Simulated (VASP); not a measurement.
# SnO2 in VASP: further runs

Runs on SnO2. Level: PBE. Tasks: single point.

All numbers are computed with VASP 6.6.1; they aren't measurements. Logs are shortened: lines on timing, memory, paths and dates and some standing lists are left out, and cuts for length are marked.

## (1) The cell of the first run

The cell holds a wire or tube with vacuum around it, 30 atoms: a = 20.500 Å, b = 20.800 Å, c = 3.123 Å, α = 90.00°, β = 90.00°, γ = 90.00°.

## (2) Single point, PBE

Input file INCAR:

```
SYSTEM = SnO2
PREC = Accurate
ENCUT = 520
EDIFF = 1E-7
ISMEAR = 0
SIGMA = 0.05
LREAL = Auto
LASPH = .TRUE.
NELM = 60
ALGO = Normal
ISIF = 2
LWAVE = .FALSE.
LCHARG = .FALSE.
GGA = PE
NBANDS = 151
LUSENCCL = .FALSE.
```

Input file KPOINTS:

```
Automatic mesh
0
G
  1 1 10
  0 0 0
```

Input file POSCAR:

```
SnO2
1.0
   20.5000000000      0.0000000000      0.0000000000
    0.0000000000     20.8000000000      0.0000000000
    0.0000000000      0.0000000000      3.1232822627
Sn O
10 20
Direct
    0.3017550118      0.2476312154      0.0000000000
    0.2563398006      0.5160463164      0.0000000000
    0.4790775428      0.2621187570      0.0000000000
    0.4988400706      0.5051087170      0.0000000000
    0.5038743345      0.7409697048      0.0000000000
    0.7331840309      0.4840878509      0.0000000000
    0.3763445851      0.3927093170      0.5000000000
    0.3850313488      0.6243591654      0.5000000000
    0.6022526106      0.3768916054      0.5000000000
    0.6247896806      0.6179550162      0.5000000000
    0.3293326261      0.3478802738      0.0000000000
    0.3260835782      0.5932994362      0.0000000000
    0.5721807477      0.3211102863      0.0000000000
    0.5717932082      0.5692383553      0.0000000000
    0.3686416749      0.2281729908      0.5000000000
    0.3022701659      0.4654840074      0.5000000000
    0.5110223806      0.2117056960      0.5000000000
    0.5395614848      0.4527512376      0.5000000000
    0.5432658673      0.6863640942      0.5000000000
    0.7858655908      0.4530861138      0.5000000000
    0.4193141558      0.4442690853      0.0000000000
    0.4155772430      0.6817331025      0.0000000000
    0.6607598448      0.4099303887      0.0000000000
    0.6659612985      0.6606689065      0.0000000000
    0.2396186783      0.2466060161      0.5000000000
    0.2030646567      0.5455021180      0.5000000000
    0.4553985350      0.3297802390      0.5000000000
    0.4517942280      0.5545354182      0.5000000000
    0.4811472782      0.7973221823      0.5000000000
    0.6894060841      0.5364199367      0.5000000000
```

Potentials or basis: VASP PAW PBE potentials, release 64 (Sn_d, O).

The run is started by

```bash
> cat potpaw_PBE.64/Sn_d/POTCAR potpaw_PBE.64/O/POTCAR > POTCAR
> mpirun -np 1 vasp_std > vasp.out
```

OUTCAR:

```text
SYSTEM = SnO2
   PREC = Accurate
   ENCUT = 520
   EDIFF = 1E-7
   ISMEAR = 0
   LREAL = Auto
   LASPH = .TRUE.
   NELM = 60
   ISIF = 2
   GGA = PE

 ion  position               nearest neighbor table
   1  0.302  0.248  0.000-  25 2.02  25 2.02  15 2.12  15 2.12  11 2.16   3 3.65   7 3.73   7 3.73

   2  0.256  0.516  0.000-  26 2.00  26 2.00  16 2.11  16 2.11  12 2.15
   3  0.479  0.262  0.000-  17 1.99  17 1.99  27 2.16  27 2.16  13 2.27  15 2.84  15 2.84   1 3.65

   4  0.499  0.505  0.000-  14 2.00  21 2.06  18 2.08  18 2.08  28 2.10  28 2.10   8 3.75   8 3.75
                             9 3.75   9 3.75
   5  0.504  0.741  0.000-  29 2.01  29 2.01  19 2.09  19 2.09  22 2.19
   6  0.733  0.484  0.000-  20 2.01  20 2.01  30 2.10  30 2.10  23 2.14
   7  0.376  0.393  0.500-  11 2.06  11 2.06  27 2.08  21 2.09  21 2.09  16 2.14   1 3.73   1 3.73

   8  0.385  0.624  0.500-  28 2.00  22 2.06  22 2.06  12 2.08  12 2.08   4 3.75   4 3.75
   9  0.602  0.377  0.500-  18 2.04  13 2.04  13 2.04  23 2.09  23 2.09   4 3.75   4 3.75
  10  0.625  0.618  0.500-  24 1.99  24 1.99  30 2.15  14 2.16  14 2.16  19 2.19
  11  0.329  0.348  0.000-   7 2.06   7 2.06   1 2.16
  12  0.326  0.593  0.000-   8 2.08   8 2.08   2 2.15
  13  0.572  0.321  0.000-   9 2.04   9 2.04   3 2.27
  14  0.572  0.569  0.000-   4 2.00  10 2.16  10 2.16
  15  0.369  0.228  0.500-   1 2.12   1 2.12   3 2.84   3 2.84
  16  0.302  0.465  0.500-   2 2.11   2 2.11   7 2.14
  17  0.511  0.212  0.500-   3 1.99   3 1.99
  18  0.540  0.453  0.500-   9 2.04   4 2.08   4 2.08
  19  0.543  0.686  0.500-   5 2.09   5 2.09  10 2.19
  20  0.786  0.453  0.500-   6 2.01   6 2.01
  21  0.419  0.444  0.000-   4 2.06   7 2.09   7 2.09
  22  0.416  0.682  0.000-   8 2.06   8 2.06   5 2.19
  23  0.661  0.410  0.000-   9 2.09   9 2.09   6 2.14
  24  0.666  0.661  0.000-  10 1.99  10 1.99
  25  0.240  0.247  0.500-   1 2.02   1 2.02
  26  0.203  0.546  0.500-   2 2.00   2 2.00
  27  0.455  0.330  0.500-   7 2.08   3 2.16   3 2.16
  28  0.452  0.555  0.500-   8 2.00   4 2.10   4 2.10
  29  0.481  0.797  0.500-   5 2.01   5 2.01
  30  0.689  0.536  0.500-   6 2.10   6 2.10  10 2.15

  LATTYP: Found a simple orthorhombic cell.
 ALAT       =     3.1232822627
 B/A-ratio  =     6.5636078573
 C/A-ratio  =     6.6596606552

  Lattice vectors:

 A1 = (   0.0000000000,   0.0000000000,   3.1232822627)
 A2 = (  20.5000000000,   0.0000000000,   0.0000000000)
 A3 = (   0.0000000000,  20.8000000000,   0.0000000000)

Analysis of symmetry for initial positions (statically):
=====================================================================
 Subroutine PRICEL returns:
 Original cell was already a primitive cell.

 Routine SETGRP: Setting up the symmetry group for a
 simple orthorhombic supercell.

 Subroutine GETGRP returns: Found  2 space group operations
 (whereof  2 operations were pure point group operations)
 out of a pool of  8 trial point group operations.

The static configuration has the point symmetry C_1h.

Analysis of symmetry for dynamics (positions and initial velocities):
=====================================================================
 Subroutine PRICEL returns:
 Original cell was already a primitive cell.

 Routine SETGRP: Setting up the symmetry group for a
 simple orthorhombic supercell.

 Subroutine GETGRP returns: Found  2 space group operations
 (whereof  2 operations were pure point group operations)
 out of a pool of  8 trial point group operations.

The dynamic configuration has the point symmetry C_1h.

 Subroutine INISYM returns: Found  2 space group operations
 (whereof  2 operations are pure point group operations),
 and found     1 'primitive' translations

----------------------------------------------------------------------------------------

                                     Primitive cell

  volume of cell :    1331.7676

  direct lattice vectors                    reciprocal lattice vectors
    20.500000000  0.000000000  0.000000000     0.048780488  0.000000000  0.000000000
     0.000000000 20.800000000  0.000000000     0.000000000  0.048076923  0.000000000
     0.000000000  0.000000000  3.123282263     0.000000000  0.000000000  0.320175993

  length of vectors
    20.500000000 20.800000000  3.123282263     0.048780488  0.048076923  0.320175993

  position of ions in fractional coordinates (direct lattice)
     0.301755012  0.247631215  0.000000000
     0.256339801  0.516046316  0.000000000
     0.479077543  0.262118757  0.000000000
     0.498840071  0.505108717  0.000000000
     0.503874334  0.740969705  0.000000000
     0.733184031  0.484087851  0.000000000
[... 22 lines left out ...]
     0.481147278  0.797322182  0.500000000
     0.689406084  0.536419937  0.500000000

  ion indices of the primitive-cell ions
   primitive index   ion index
                 1           1
                 2           2
                 3           3
                 4           4
                 5           5
                 6           6
[... 22 lines left out ...]
                29          29
                30          30

----------------------------------------------------------------------------------------

 KPOINTS: Automatic mesh

Automatic generation of k-mesh.
 Grid dimensions read from file:
 generate k-points for:    1    1   10

 Generating k-lattice:

  Cartesian coordinates                     Fractional coordinates (reciprocal lattice)
     0.048780488  0.000000000  0.000000000     1.000000000  0.000000000  0.000000000
     0.000000000  0.048076923  0.000000000     0.000000000  1.000000000  0.000000000
     0.000000000  0.000000000  0.032017599     0.000000000  0.000000000  0.100000000

  Length of vectors
     0.048780488  0.048076923  0.032017599

  Shift w.r.t. Gamma in fractional coordinates (k-lattice)
     0.000000000  0.000000000  0.000000000

 Subroutine IBZKPT returns following result:
 ===========================================

 Found      6 irreducible k-points:

 Following reciprocal coordinates:
            Coordinates               Weight
  0.000000  0.000000  0.000000      1.000000
  0.000000  0.000000  0.100000      2.000000
  0.000000  0.000000  0.200000      2.000000
  0.000000  0.000000  0.300000      2.000000
  0.000000  0.000000  0.400000      2.000000
  0.000000  0.000000  0.500000      1.000000
   k-points           NKPTS =      6   k-points in BZ     NKDIM =      6   number of bands    NBANDS=    151
   number of dos      NEDOS =    301   number of ions     NIONS =     30
   total plane-waves  NPLWV = 614400
   dimension x,y,z NGX =   160 NGY =  160 NGZ =   24
   dimension x,y,z NGXF=   320 NGYF=  320 NGZF=   48
   ions per type =              10  20
   NGX,Y,Z   is equivalent  to a cutoff of  12.98, 12.79, 12.77 a.u.
   NGXF,Y,Z  is equivalent  to a cutoff of  25.95, 25.58, 25.55 a.u.
 SYSTEM =  SnO2
   PREC   = accura    normal or accurate (medium, high low for compatibility)
   ISTART =      0    job   : 0-new  1-cont  2-samecut
   ICHARG =      2    charge: 1-file 2-atom 10-const
   ISPIN  =      1    spin polarized calculation?
   LNONCOLLINEAR =      F non collinear calculations
   LSORBIT =      F    spin-orbit coupling
   LASPH  =      T    aspherical Exc in radial PAW
   ENCUT  =  520.0 eV  38.22 Ry    6.18 a.u.  38.12 38.67  5.81*2*pi/ulx,y,z
   NELM   =     60;   NELMIN=  2; NELMDL= -5     # of ELM steps
   EDIFF  = 0.1E-06   stopping-criterion for ELM
   LREAL  =      T    real-space projection
   EDIFFG = 0.1E-05   stopping-criterion for IOM
   NSW    =      0    number of steps for IOM
   IBRION =     -1    ionic relax: 0-MD 1-quasi-New 2-CG
   NFREE  =      0    steps in history (QN), initial steepest desc. (CG)
   ISIF   =      2    stress and relaxation
   ISYM   =      2    0-nonsym 1-usesym 2-fastsym
   POTIM  = 0.5000    time-step for ionic-motion
   TEBEG  =    0.0;   TEEND  =   0.0 temperature during run
   PSTRESS=    0.0 pullay stress
   NELECT =     260.0000    total number of electrons
   NUPDOWN=      -1.0000    fix difference up-down
   EMIN   =  10.00;   EMAX   =-10.00  energy-range for DOS
   EFERMI =   0.00;   METHOD = LEGACY
   ISMEAR =     0;   SIGMA  =   0.05  broadening in eV -4-tet -1-fermi 0-gaus
   EFERMI_NEDOS =   21; number of points for ismear=-14 and -15
   IALGO  =     38    algorithm
   IMIX   =      4    mixing-type and parameters
     AMIX     =   0.40;   BMIX     =  1.00
     AMIX_MAG =   1.60;   BMIX_MAG =  1.00
  volume/ion in A,a.u.               =      44.39       299.57
  Fermi-wavevector in a.u.,A,eV,Ry     =   0.949707  1.794687 12.271694  0.901944
  Thomas-Fermi vector in A             =   2.078016
   LORBIT       =      0    0 simple, 1 ext, 2 COOP (PROOUT), +10 PAW based schemes
   GGA     = PE    functional components
   LHFCALC =     F    Hartree Fock is set to
   AEXX    =    0.0000 exact exchange contribution
   IVDW    =     0    specifies the selected vdW correction
   LEPSILON=     F    determine dielectric tensor
   LRPA    =     F    only Hartree local field effects (RPA)
 non-spin polarized calculation
 Gauss-broadening in eV      SIGMA  =   0.05
  energy-cutoff  :      520.00
  volume of cell :     1331.77
 maximum number of plane-waves:     35972
 NGX is ok and might be reduce to   160

 number of electron     259.9999986 magnetization

 Free energy of the ion-electron system (eV)
  ---------------------------------------------------
  ext. energy  EPLUGINS =         0.00000000
  ---------------------------------------------------
  free energy    TOTEN  =      -178.34030778 eV

  energy without entropy =     -178.33958291  energy(sigma->0) =     -178.33994535

 E-fermi :  -2.9014     XC(G=0):  -3.8011

 val. band max:       -2.9733377723   @ k =   0.0000   0.0000   0.5000
 cond. band min:      -2.8296228537   @ k =   0.0000   0.0000   0.0000
 fundamental gap:      0.1437149186
 Fermi energy:        -2.9013554992

 k-point     1 :       0.0000    0.0000    0.0000
  band No.  band energies     occupation
      1     -26.0562      2.00000
      2     -25.5342      2.00000
      3     -25.4162      2.00000
      4     -25.3711      2.00000
      5     -25.3444      2.00000
      6     -25.2600      2.00000
[... 134 lines left out ...]
    141       1.4736      0.00000
    142       1.6100      0.00000

 k-point     2 :       0.0000    0.0000    0.1000
  band No.  band energies     occupation
      1     -26.0150      2.00000
      2     -25.4933      2.00000
      3     -25.4778      2.00000
      4     -25.3964      2.00000
      5     -25.3299      2.00000
      6     -25.2747      2.00000
[... 134 lines left out ...]
    141       1.7479      0.00000
    142       1.8319      0.00000

 k-point     3 :       0.0000    0.0000    0.2000
  band No.  band energies     occupation
      1     -25.9131      2.00000
      2     -25.6843      2.00000
      3     -25.3968      2.00000
      4     -25.3715      2.00000
      5     -25.3215      2.00000
      6     -25.2960      2.00000
[... 134 lines left out ...]
    141       2.1767      0.00000
    142       2.2499      0.00000

 k-point     4 :       0.0000    0.0000    0.3000
  band No.  band energies     occupation
      1     -25.8991      2.00000
      2     -25.8060      2.00000
      3     -25.4063      2.00000
      4     -25.3515      2.00000
      5     -25.3173      2.00000
      6     -25.3147      2.00000
[... 134 lines left out ...]
    141       1.9519      0.00000
    142       2.4220      0.00000

 k-point     5 :       0.0000    0.0000    0.4000
  band No.  band energies     occupation
      1     -26.0515      2.00000
      2     -25.7486      2.00000
      3     -25.5016      2.00000
      4     -25.4518      2.00000
      5     -25.3248      2.00000
      6     -25.3082      2.00000
[... 134 lines left out ...]
    141       1.7873      0.00000
    142       2.1633      0.00000

 k-point     6 :       0.0000    0.0000    0.5000
  band No.  band energies     occupation
      1     -26.1060      2.00000
      2     -25.7376      2.00000
      3     -25.5566      2.00000
      4     -25.4673      2.00000
      5     -25.3367      2.00000
      6     -25.3058      2.00000
[... 134 lines left out ...]
    141       1.7607      0.00000
    142       2.1286      0.00000
 [bands above 142 left out]

------------------------ aborting loop because EDIFF is reached ----------------------------------------

  FORCE on cell =-STRESS in cart. coord.  units (eV):
  Direction    XX          YY          ZZ          XY          YZ          ZX
  --------------------------------------------------------------------------------------
  -------------------------------------------------------------------------------------
  Total        0.8157028      0.8818890      2.4474762     -0.0861118      0.0000000      0.0000000
  in kB        0.9813278      1.0609528      2.9444259     -0.1035964      0.0000000      0.0000000
  external PRESSURE =       1.6622355 kB  Pullay stress =       0.0000000 kB

 VOLUME and BASIS-vectors are now :
 -----------------------------------------------------------------------------
  energy-cutoff  :      520.00
  volume of cell :     1331.77
      direct lattice vectors                 reciprocal lattice vectors
    20.500000000  0.000000000  0.000000000     0.048780488  0.000000000  0.000000000
     0.000000000 20.800000000  0.000000000     0.000000000  0.048076923  0.000000000
     0.000000000  0.000000000  3.123282263     0.000000000  0.000000000  0.320175993

 POSITION                                       TOTAL-FORCE (eV/Angst)
 -----------------------------------------------------------------------------------
      6.18598      5.15073      0.00000         0.016855     -0.008191      0.000000
      5.25497     10.73376      0.00000        -0.011278      0.002008      0.000000
      9.82109      5.45207      0.00000        -0.017666      0.010153      0.000000
     10.22622     10.50626      0.00000        -0.014120     -0.013582      0.000000
     10.32942     15.41217      0.00000         0.013196      0.007706      0.000000
     15.03027     10.06903      0.00000         0.007280      0.011586      0.000000
[... 22 lines left out ...]
      9.86352     16.58430      1.56164        -0.022237      0.065514      0.000000
     14.13282     11.15753      1.56164        -0.016207      0.010285      0.000000
 -----------------------------------------------------------------------------------
    total drift:                               -0.004205     -0.024069     -0.000001

  FREE ENERGIE OF THE ION-ELECTRON SYSTEM (eV)
  ---------------------------------------------------
  free  energy   TOTEN  =      -178.3403077769 eV

  energy  without entropy=     -178.3395829134  energy(sigma->0) =     -178.33994535
```

It took 5.1 min on 1 × NVIDIA H100 80GB with 1 thread of AMD EPYC 7R13 (Zen 3), shared host; peak memory 2.2 GiB.

What came out:

* Free energy: -178.3403 eV
* Largest force: 0.074 eV/Å
* Band gap on the k mesh: 0.14 eV (least direct gap 0.61 eV)

Forces on the atoms (eV/Å):
```
Sn   0.017 -0.008  0.000
Sn  -0.011  0.002  0.000
Sn  -0.018  0.010  0.000
Sn  -0.014 -0.014  0.000
Sn   0.013  0.008  0.000
Sn   0.007  0.012  0.000
Sn  -0.022  0.015  0.000
Sn  -0.013  0.028  0.000
Sn   0.023 -0.014  0.000
Sn  -0.010 -0.011  0.000
O   -0.024 -0.014  0.000
O   -0.030 -0.012  0.000
O   -0.029 -0.045  0.000
O    0.023  0.015  0.000
O    0.051 -0.013  0.000
O    0.016 -0.017  0.000
O    0.026 -0.069  0.000
O   -0.006 -0.001  0.000
O    0.015 -0.036  0.000
O    0.061 -0.033  0.000
O   -0.001  0.011  0.000
O    0.008  0.033  0.000
O    0.023  0.007  0.000
O    0.045  0.059  0.000
O   -0.074 -0.001  0.000
O   -0.061  0.028  0.000
O    0.015 -0.005  0.000
O    0.009 -0.008  0.000
O   -0.022  0.066  0.000
O   -0.016  0.010  0.000
```

Levels at points of the mesh, in eV from the valence-band top:
```csv
k point,band 126,band 127,band 128,band 129,band 130,band 131,band 132,band 133,band 134,band 135
"(0.00, 0.00, 0.00)",-1.02,-0.70,-0.64,-0.54,-0.47,0.14,0.81,1.41,1.84,1.89
"(0.00, 0.00, 0.50)",-0.95,-0.69,-0.62,-0.36,0.00,2.45,2.79,3.08,3.30,3.59
```

Caveat: semilocal functionals underestimate gaps, and a narrow one can read as zero; spin-orbit coupling is left out, which moves the levels of the heavy elements.

(Continued in part 2 of 2.)

The gap in the log of VASP goes by the Fermi energy; the results here count the filled bands.